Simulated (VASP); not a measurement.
Wanted: the native input for a VASP 6.6.1 run.

- Task: single point
- Functional: PBEsol
- Potentials or basis: VASP PAW PBE potentials, release 64 (C, Se)
- Cutoff: 520 eV
- k mesh: 2 × 2 × 1
- Occupations: gaussian, width 0.02 eV
- Spin: no spin polarisation
- Dipole correction: no
- Further INCAR settings: LREAL = Auto; ALGO = Normal; EDIFF = 1e-06; NBANDS = 54

The structure of C18Se lies in POSCAR:

```
C18Se
1.0
    7.3980000000      0.0000000000      0.0000000000
   -3.6990000000      6.4068560000      0.0000000000
    0.0000000000      0.0000000000     11.0000000000
C Se
18 1
Direct
   -0.0050153754     -0.0052197209      0.0845763636
    0.2206188354      0.1075850620      0.0846106364
   -0.0069803228      0.3265581433      0.1124660000
    0.2225789253      0.4413170828      0.1124960000
   -0.0050194031      0.6603126401      0.0847229091
    0.2206308185      0.7731405232      0.0847717273
    0.3316920256     -0.0041071627      0.0823000000
    0.5522330636      0.1061595578      0.0860485455
    0.3310265630      0.3253140074      0.0915288182
    0.5527068759      0.4388584666      0.0864851818
    0.3310677763      0.6658465556      0.0916480000
    0.5526744148      0.7739790000      0.0864710909
    0.6628942899     -0.0060446185      0.0863922727
    0.8845771372      0.1020823630      0.0915136364
    0.6629259208      0.3291175890      0.0864337273
    0.8845508348      0.4425796366      0.0915952727
    0.6634018580      0.6617564060      0.0861286364
    0.8839311122      0.7720146980      0.0822850000
    0.1079220200      0.3837648294      0.2911628182
```

One way to write it, as run:

INCAR

```
PREC = Accurate ; ENCUT = 520
EDIFF = 1E-6 ; ISMEAR = 0
SIGMA = 0.02 ; LREAL = Auto
LASPH = T ; NELM = 60
ALGO = Normal ; ISIF = 2
LWAVE = F ; LCHARG = F
GGA = PS ; NBANDS = 54
```

KPOINTS

```
Automatic mesh
0
Gamma
  2 2 1
```

Potentials or basis: VASP PAW PBE potentials, release 64 (C, Se).

Run with:

```bash
$ cat potpaw_PBE.64/C/POTCAR potpaw_PBE.64/Se/POTCAR > POTCAR
$ mpirun -np 1 vasp_std > vasp.out
```

It gave:

The largest force is 0.069 eV/Å and the band gap on the k mesh is 0.29 eV.

Caveat: the k points lie up to 0.49 Å⁻¹ apart; there is no dipole correction, which matters where the two faces differ; the PAW data sets were made with another functional, which shifts forces and pressure a little.

Wall time 110 s on 1 thread of Intel(R) Xeon(R) 6975P-C (Granite Rapids) (shared host), peak memory 0.55 GiB.
